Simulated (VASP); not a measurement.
# LiF (Fm-3m) in VASP: notebook

LiF is run at these levels: PBE; tasks: single point.

All numbers are computed with VASP 6.6.1; they aren't measurements. Logs are shortened: lines on timing, memory, paths and dates and some standing lists are left out, and cuts for length are marked.

## 1. The cell of the first run

Symmetry: Fm-3m, No. 225, cubic system. The conventional cell has a = 4.067 Å, b = 4.067 Å, c = 4.067 Å, α = 90.00°, β = 90.00°, γ = 90.00°. Li (site symmetry m-3m) has 6 F at 2.03 Å within 2.7 Å. F (site symmetry m-3m) has 6 Li at 2.03 Å within 2.7 Å.

## 2. Single point, PBE

INCAR

```
SYSTEM = LiF
  ALGO = Normal
  EDIFF = 1E-6
  ENCUT = 750
  GGA = PE
  GGA_COMPAT = .FALSE.
  ISIF = 2
  ISMEAR = 0
  LASPH = .TRUE.
  LCHARG = .FALSE.
  LREAL = .FALSE.
  LWAVE = .FALSE.
  NBANDS = 18
  NELM = 120
  PREC = Accurate
  SIGMA = 0.02
```

KPOINTS

```
k-points
0
G
  8 8 6
  0 0 0
```

POSCAR

```
LiF
1.0
    2.8758975136      0.0000000000      0.0000000000
    0.0000000000      2.8758975136      0.0000000000
    0.0000000000      0.0000000000      4.0671332903
Li F
2 2
Direct
    0.0000000000      0.0000000000      0.0000000000
    0.5000000000      0.5000000000      0.5000000000
    0.5000000000      0.5000000000      0.0000000000
    0.0000000000      0.0000000000      0.5000000000
```

Potentials or basis: VASP PAW PBE potentials, release 64 (Li_sv, F).

Command:

```
> cat potpaw_PBE.64/Li_sv/POTCAR potpaw_PBE.64/F/POTCAR > POTCAR
> mpirun -np 1 vasp_std > vasp.out
```

OUTCAR:

```text
SYSTEM = LiF
   EDIFF = 1E-6
   ENCUT = 750
   GGA = PE
   ISIF = 2
   ISMEAR = 0
   LASPH = .TRUE.
   LREAL = .FALSE.
   NELM = 120
   PREC = Accurate

 ion  position               nearest neighbor table
   1  0.000  0.000  0.000-   3 2.03   3 2.03   3 2.03   3 2.03   4 2.03   4 2.03
   2  0.500  0.500  0.500-   4 2.03   4 2.03   4 2.03   4 2.03   3 2.03   3 2.03
   3  0.500  0.500  0.000-   1 2.03   1 2.03   1 2.03   1 2.03   2 2.03   2 2.03
   4  0.000  0.000  0.500-   2 2.03   2 2.03   2 2.03   2 2.03   1 2.03   1 2.03

  LATTYP: Found a simple tetragonal cell.
 ALAT       =     2.8758975136
 C/A-ratio  =     1.4142135702

  Lattice vectors:

 A1 = (   2.8758975136,   0.0000000000,   0.0000000000)
 A2 = (   0.0000000000,   2.8758975136,   0.0000000000)
 A3 = (   0.0000000000,   0.0000000000,   4.0671332903)

Analysis of symmetry for initial positions (statically):
=====================================================================
 Subroutine PRICEL returns following result:

  LATTYP: Found a face centered cubic cell.
 ALAT       =     4.0671332790

  Lattice vectors:

 A1 = (  -1.4379487568,  -1.4379487568,  -2.0335666452)
 A2 = (   1.4379487568,  -1.4379487568,  -2.0335666452)
 A3 = (   0.0000000000,  -2.8758975136,  -0.0000000000)

   2 primitive cells build up your supercell.

 Routine SETGRP: Setting up the symmetry group for a
 simple tetragonal supercell.

 Subroutine GETGRP returns: Found 16 space group operations
 (whereof 16 operations were pure point group operations)
 out of a pool of 16 trial point group operations.

The static configuration has the point symmetry D_4h.

Analysis of symmetry for dynamics (positions and initial velocities):
=====================================================================
 Subroutine PRICEL returns following result:

  LATTYP: Found a face centered cubic cell.
 ALAT       =     4.0671332790

  Lattice vectors:

 A1 = (  -1.4379487568,  -1.4379487568,  -2.0335666452)
 A2 = (   1.4379487568,  -1.4379487568,  -2.0335666452)
 A3 = (   0.0000000000,  -2.8758975136,  -0.0000000000)

   2 primitive cells build up your supercell.

 Routine SETGRP: Setting up the symmetry group for a
 simple tetragonal supercell.

 Subroutine GETGRP returns: Found 16 space group operations
 (whereof 16 operations were pure point group operations)
 out of a pool of 16 trial point group operations.

The dynamic configuration has the point symmetry D_4h.

 Subroutine INISYM returns: Found 16 space group operations
 (whereof 16 operations are pure point group operations),
 and found     2 'primitive' translations

----------------------------------------------------------------------------------------

                                     Primitive cell

  volume of cell :      16.8192

  direct lattice vectors                    reciprocal lattice vectors
    -1.437948757 -1.437948757 -2.033566645    -0.347717537  0.000000000 -0.245873427
     1.437948757 -1.437948757 -2.033566645     0.347717537  0.000000000 -0.245873427
     0.000000000 -2.875897514 -0.000000000     0.000000000 -0.347717537  0.245873427

  length of vectors
     2.875897522  2.875897522  2.875897514     0.425865269  0.425865269  0.425865269

  position of ions in fractional coordinates (direct lattice)
     0.000000000  0.000000000  0.000000000
     0.500000000  0.500000000  0.500000000

  ion indices of the primitive-cell ions
   primitive index   ion index
                 1           1
                 2           4

----------------------------------------------------------------------------------------

 KPOINTS: k-points

Automatic generation of k-mesh.
 Grid dimensions read from file:
 generate k-points for:    8    8    6

 Generating k-lattice:

  Cartesian coordinates                     Fractional coordinates (reciprocal lattice)
     0.043464692  0.000000000  0.000000000     0.125000000  0.000000000  0.000000000
     0.000000000  0.043464692  0.000000000     0.000000000  0.125000000  0.000000000
     0.000000000  0.000000000  0.040978904     0.000000000  0.000000000  0.166666667

  Length of vectors
     0.043464692  0.043464692  0.040978904

  Shift w.r.t. Gamma in fractional coordinates (k-lattice)
     0.000000000  0.000000000  0.000000000

 Subroutine IBZKPT returns following result:
 ===========================================

 Found     60 irreducible k-points:

 Following reciprocal coordinates:
            Coordinates               Weight
  0.000000  0.000000  0.000000      1.000000
  0.125000  0.000000  0.000000      4.000000
  0.250000  0.000000  0.000000      4.000000
  0.375000  0.000000  0.000000      4.000000
  0.500000  0.000000  0.000000      2.000000
  0.125000  0.125000  0.000000      4.000000
[... 16 lines left out ...]
  0.375000  0.125000  0.166667     16.000000
  0.500000  0.125000  0.166667      8.000000
 [... further k-points ...]
   k-points           NKPTS =     60   k-points in BZ     NKDIM =     60   number of bands    NBANDS=     18
   number of dos      NEDOS =    301   number of ions     NIONS =      4
   total plane-waves  NPLWV =  28224
   dimension x,y,z NGX =    28 NGY =   28 NGZ =   36
   dimension x,y,z NGXF=    56 NGYF=   56 NGZF=   72
   ions per type =               2   2
   NGX,Y,Z   is equivalent  to a cutoff of  16.19, 16.19, 14.72 a.u.
   NGXF,Y,Z  is equivalent  to a cutoff of  32.37, 32.37, 29.43 a.u.
 SYSTEM =  LiF
   PREC   = accura    normal or accurate (medium, high low for compatibility)
   ISTART =      0    job   : 0-new  1-cont  2-samecut
   ICHARG =      2    charge: 1-file 2-atom 10-const
   ISPIN  =      1    spin polarized calculation?
   LNONCOLLINEAR =      F non collinear calculations
   LSORBIT =      F    spin-orbit coupling
   LASPH  =      T    aspherical Exc in radial PAW
   ENCUT  =  750.0 eV  55.12 Ry    7.42 a.u.   6.42  6.42  9.08*2*pi/ulx,y,z
   NELM   =    120;   NELMIN=  2; NELMDL= -5     # of ELM steps
   EDIFF  = 0.1E-05   stopping-criterion for ELM
   LREAL  =      F    real-space projection
   EDIFFG = 0.1E-04   stopping-criterion for IOM
   NSW    =      0    number of steps for IOM
   IBRION =     -1    ionic relax: 0-MD 1-quasi-New 2-CG
   NFREE  =      0    steps in history (QN), initial steepest desc. (CG)
   ISIF   =      2    stress and relaxation
   ISYM   =      2    0-nonsym 1-usesym 2-fastsym
   POTIM  = 0.5000    time-step for ionic-motion
   TEBEG  =    0.0;   TEEND  =   0.0 temperature during run
   PSTRESS=    0.0 pullay stress
   NELECT =      20.0000    total number of electrons
   NUPDOWN=      -1.0000    fix difference up-down
   EMIN   =  10.00;   EMAX   =-10.00  energy-range for DOS
   EFERMI =   0.00;   METHOD = LEGACY
   ISMEAR =     0;   SIGMA  =   0.02  broadening in eV -4-tet -1-fermi 0-gaus
   EFERMI_NEDOS =   21; number of points for ismear=-14 and -15
   IALGO  =     38    algorithm
   IMIX   =      4    mixing-type and parameters
     AMIX     =   0.40;   BMIX     =  1.00
     AMIX_MAG =   1.60;   BMIX_MAG =  1.00
  volume/ion in A,a.u.               =       8.41        56.75
  Fermi-wavevector in a.u.,A,eV,Ry     =   1.376596  2.601389 25.783256  1.895016
  Thomas-Fermi vector in A             =   2.501826
   LORBIT       =      0    0 simple, 1 ext, 2 COOP (PROOUT), +10 PAW based schemes
   GGA     = PE    functional components
   LHFCALC =     F    Hartree Fock is set to
   AEXX    =    0.0000 exact exchange contribution
   IVDW    =     0    specifies the selected vdW correction
   LEPSILON=     F    determine dielectric tensor
   LRPA    =     F    only Hartree local field effects (RPA)
 non-spin polarized calculation
 Gauss-broadening in eV      SIGMA  =   0.02
  energy-cutoff  :      750.00
  volume of cell :       33.64
 maximum number of plane-waves:      1634
 NGX is ok and might be reduce to    28

 number of electron      19.9999980 magnetization

 Free energy of the ion-electron system (eV)
  ---------------------------------------------------
  ext. energy  EPLUGINS =         0.00000000
  ---------------------------------------------------
  free energy    TOTEN  =       -19.29028551 eV

  energy without entropy =      -19.29028551  energy(sigma->0) =      -19.29028551

 E-fermi :  -1.0739     XC(G=0):  -9.8440

 val. band max:       -1.1996442055   @ k =   0.1250   0.0000   0.0000
 cond. band min:       7.6252895252   @ k =   0.0000   0.0000   0.0000
 fundamental gap:      8.8249337307
 Fermi energy:        -1.0738768536

 k-point     1 :       0.0000    0.0000    0.0000
  band No.  band energies     occupation
      1     -42.1739      2.00000
      2     -42.1092      2.00000
      3     -21.0941      2.00000
      4     -20.4360      2.00000
      5      -4.0825      2.00000
      6      -2.1562      2.00000
[... 10 lines left out ...]
     17      22.3896      0.00000
     18      22.3896      0.00000

 k-point     2 :       0.1250    0.0000    0.0000
  band No.  band energies     occupation
      1     -42.1689      2.00000
      2     -42.1090      2.00000
      3     -21.0555      2.00000
      4     -20.4440      2.00000
      5      -3.9549      2.00000
      6      -2.3279      2.00000
[... 10 lines left out ...]
     17      19.9441      0.00000
     18      20.6712      0.00000

 k-point     3 :       0.2500    0.0000    0.0000
  band No.  band energies     occupation
      1     -42.1555      2.00000
      2     -42.1097      2.00000
      3     -20.9494      2.00000
      4     -20.4751      2.00000
      5      -3.5943      2.00000
      6      -2.7012      2.00000
[... 10 lines left out ...]
     17      19.2661      0.00000
     18      19.9828      0.00000

 k-point     4 :       0.3750    0.0000    0.0000
  band No.  band energies     occupation
      1     -42.1386      2.00000
      2     -42.1138      2.00000
      3     -20.8044      2.00000
      4     -20.5443      2.00000
      5      -3.0659      2.00000
      6      -2.9952      2.00000
[... 375 lines left out ...]
      4     -20.5054      2.00000
      5      -3.4430      2.00000
      6      -2.6940      2.00000
[... 10 lines left out ...]
     17      18.9893      0.00000
     18      19.1911      0.00000

 k-point    23 :       0.3750    0.1250    0.1667
  band No.  band energies     occupation
      1     -42.1337      2.00000
      2     -42.1138      2.00000
      3     -20.7561      2.00000
      4     -20.5464      2.00000
      5      -3.3650      2.00000
      6      -2.9596      2.00000
[... 10 lines left out ...]
     17      18.0537      0.00000
     18      18.4653      0.00000

 k-point    24 :       0.5000    0.1250    0.1667
  band No.  band energies     occupation
      1     -42.1212      2.00000
      2     -42.1212      2.00000
      3     -20.6324      2.00000
      4     -20.6324      2.00000
      5      -3.3057      2.00000
      6      -3.3057      2.00000
[... 10 lines left out ...]
     17      17.9390      0.00000
     18      17.9390      0.00000

 [... further k-points ...]

------------------------ aborting loop because EDIFF is reached ----------------------------------------

  FORCE on cell =-STRESS in cart. coord.  units (eV):
  Direction    XX          YY          ZZ          XY          YZ          ZX
  --------------------------------------------------------------------------------------
  -------------------------------------------------------------------------------------
  Total       -0.1452571     -0.1452571     -0.1444478      0.0000000      0.0000000      0.0000000
  in kB       -6.9185107     -6.9185107     -6.8799661      0.0000000      0.0000000      0.0000000
  external PRESSURE =      -6.9056625 kB  Pullay stress =       0.0000000 kB

 VOLUME and BASIS-vectors are now :
 -----------------------------------------------------------------------------
  energy-cutoff  :      750.00
  volume of cell :       33.64
      direct lattice vectors                 reciprocal lattice vectors
     2.875897514  0.000000000  0.000000000     0.347717537  0.000000000  0.000000000
     0.000000000  2.875897514  0.000000000     0.000000000  0.347717537  0.000000000
     0.000000000  0.000000000  4.067133290     0.000000000  0.000000000  0.245873427

 POSITION                                       TOTAL-FORCE (eV/Angst)
 -----------------------------------------------------------------------------------
      0.00000      0.00000      0.00000        -0.000000     -0.000000     -0.000000
      1.43795      1.43795      2.03357        -0.000000     -0.000000     -0.000000
      1.43795      1.43795      0.00000         0.000000      0.000000      0.000000
      0.00000      0.00000      2.03357        -0.000000     -0.000000      0.000000
 -----------------------------------------------------------------------------------
    total drift:                                0.000000      0.000000      0.000000

  FREE ENERGIE OF THE ION-ELECTRON SYSTEM (eV)
  ---------------------------------------------------
  free  energy   TOTEN  =       -19.2902855110 eV

  energy  without entropy=      -19.2902855110  energy(sigma->0) =      -19.29028551
```

It took 52 s on 1 thread of Intel Xeon 8481C, shared host; peak memory 0.19 GiB.

Results:

```yaml
Free_energy: -19.2903 eV
Pressure: -0.7 GPa
Band_gap_on_the_k_mesh: 8.82 eV
```

Levels at points of the mesh, in eV from the valence-band top:
```
           k point  band 7  band 8  band 9  band 10  band 11  band 12  band 13  band 14
(0.00, 0.00, 0.00)   -0.96    0.00    0.00     0.00     8.82    14.54    16.34    17.08
(0.50, 0.00, 0.00)   -1.27   -1.27   -0.24    -0.24    11.86    11.86    15.57    15.57
(0.50, 0.50, 0.00)   -0.96   -0.96   -0.96    -0.96    14.54    14.54    16.34    16.34
(0.00, 0.00, 0.50)   -0.49   -0.49   -0.49    -0.49    11.14    11.14    18.57    18.57
(0.50, 0.00, 0.50)   -0.22   -0.22   -0.22    -0.22    10.62    10.62    16.39    16.39
(0.50, 0.50, 0.50)   -1.99   -1.99   -0.77    -0.77    14.82    14.82    14.82    14.82
```

A k mesh can miss the band edges.

## 3. Single point, PBE

INCAR

```
ALGO     = Normal         # electronic algorithm
EDIFF    = 1E-6           # SCF threshold, eV
ENCUT    = 750            # plane-wave cutoff, eV
GGA      = PE             # functional
GGA_COMPAT= False        
ISIF     = 2              # what is computed and relaxed
ISMEAR   = 0              # smearing method
LASPH    = True           # aspherical terms in the spheres
LCHARG   = False          # write CHGCAR
LREAL    = False          # projectors in reciprocal space
LWAVE    = False          # write WAVECAR
NBANDS   = 18             # bands
NELM     = 120            # most SCF steps
PREC     = Accurate       # precision mode
SIGMA    = 0.02           # smearing width, eV
```

KPOINTS

```
k-points
0
Gamma
  8 8 6
```

POSCAR is that of step 2.

Potentials or basis: VASP PAW PBE potentials, release 64 (Li_sv, F).

Command:

```
> cat potpaw_PBE.64/Li_sv/POTCAR potpaw_PBE.64/F/POTCAR > POTCAR
> mpirun -np 1 vasp_std > vasp.out
```

Run time: 29 s. Hardware: 1 thread of Intel Xeon 8481C, shared host; peak memory 0.19 GiB.

Results (log left out):

```
Free energy            : -19.2903 eV
Pressure               : -0.7 GPa
Band gap on the k mesh : 8.82 eV
```

Levels at points of the mesh, in eV from the valence-band top:
```csv
k point,band 6,band 7,band 8,band 9,band 10,band 11,band 12,band 13,band 14,band 15
"(0.00, 0.00, 0.00)",-0.96,-0.96,0.00,0.00,0.00,8.82,14.54,16.34,17.08,19.90
"(0.50, 0.00, 0.00)",-1.80,-1.27,-1.27,-0.24,-0.24,11.86,11.86,15.57,15.57,19.09
"(0.50, 0.50, 0.00)",-2.88,-0.96,-0.96,-0.96,-0.96,14.54,14.54,16.34,16.34,17.08
"(0.00, 0.00, 0.50)",-1.38,-0.49,-0.49,-0.49,-0.49,11.14,11.14,18.57,18.57,19.43
"(0.50, 0.00, 0.50)",-2.43,-0.22,-0.22,-0.22,-0.22,10.62,10.62,16.39,16.39,18.67
"(0.50, 0.50, 0.50)",-1.99,-1.99,-1.99,-0.77,-0.77,14.82,14.82,14.82,14.82,17.16
```

A k mesh can miss the band edges.

[end of part 1 of 2]
